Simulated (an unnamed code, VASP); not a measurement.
## One calculation of Ti3H, two programs

The input INCAR:

```
PREC = Accurate ; ENCUT = 520
EDIFF = 1E-6 ; ISMEAR = 0
SIGMA = 0.1 ; LREAL = F
LASPH = T ; NELM = 60
ALGO = Normal ; ISIF = 2
LWAVE = F ; LCHARG = F
LDIPOL = T ; IDIPOL = 3
DIPOL = 0.5 0.5 0.318 ; GGA = PE
NBANDS = 47
```

The input KPOINTS:

```
regular mesh
0
Gamma
  6 6 1
```

The input POSCAR:

```
Ti3H
1.0
    4.6037402166      0.0000000000      0.0000000000
   -2.3018701083      3.9869559800      0.0000000000
    0.0000000000      0.0000000000     22.4968207969
Ti H
6 2
Direct
    0.6666666667      0.3333333333      0.1778029010
    0.3333333333      0.6666666667      0.2195747826
    0.0000000000      0.0000000000      0.2613466643
    0.6666666667      0.3333333333      0.2980472831
    0.3333333333      0.6666666667      0.3304570154
    0.0000000000      0.0000000000      0.3776898467
    0.1931888214      0.8068111786      0.4403653692
    0.4734778453      0.5265221547      0.4403653692
```

Input for the unnamed code:

```yaml
crystal:
  lattice:
    - [4.6037402166, 0.0, 0.0]
    - [-2.3018701083, 3.98695598, 0.0]
    - [0.0, 0.0, 22.4968207969]
  atoms:
    - { symbol: Ti, position: [0.6666666667, 0.3333333333, 0.177802901] }
    - { symbol: Ti, position: [0.3333333333, 0.6666666667, 0.2195747826] }
    - { symbol: Ti, position: [0.0, 0.0, 0.2613466643] }
    - { symbol: Ti, position: [0.6666666667, 0.3333333333, 0.2980472831] }
    - { symbol: Ti, position: [0.3333333333, 0.6666666667, 0.3304570154] }
    - { symbol: Ti, position: [0.0, 0.0, 0.3776898467] }
    - { symbol: H, position: [0.1931888214, 0.8068111786, 0.4403653692] }
    - { symbol: H, position: [0.4734778453, 0.5265221547, 0.4403653692] }
basis:
  ecutwfc: 420
kpoints:
  mp_grid: { grid: [6, 6, 1] }
hamiltonian:
  xc: pbe
  pseudopotentials: { kind: paw, paw: { folder: soft_1 } }
scf:
  occupations: { method: gaussian, width: 0.1 }
output:
  forces: true
  eigenvalues: true
efield:
  axis: 3
  dipole_correction: true
  ramp_width: 0.04
```

Alike in both runs: task single point; functional PBE; k mesh 6 × 6 × 1; occupations gaussian, width 0.1 eV; no spin polarisation.

|  | VASP | unnamed code |
| --- | --- | --- |
| version | VASP 6.6.1 | unnamed code |
| potentials or method | VASP PAW PBE potentials, release 64 (Ti_sv, H) | scalar-relativistic, plane waves, PAW |
| plane-wave cutoff (eV) | 520 | 420 |
| valence electrons in the cell | 74 | 74 |

```tsv
	VASP	unnamed code	unnamed code less VASP
gap on the k mesh at the Fermi level (eV)	none	none	-
rms of the force components (eV/Å)	0.794	0.795	+0.0013
```

Atom by atom the forces differ by 0.004 eV/Å (rms over components). A gap of «none» marks a metal or a gap that the smearing closes.

Time and hardware:

|  | unnamed code | VASP |
| --- | --- | --- |
| wall time | 26 s | not given |
| run on | 1 thread | 1 core |
| processor | Intel Xeon Platinum 8488C (Sapphire Rapids) | Intel Xeon Platinum 8488C (Sapphire Rapids) |
| launch command | `dft run input.yaml --threads 1 --pin off --max-ram 3072MiB --backend cpu --events-out ev --progress --plain --runs-dir out` | `mpirun -np 1 vasp_std > vasp.out` |

Each time is that of a single run on a host shared with other jobs, which can slow it. A time includes anything else that the run computed. The unnamed code was a development build.
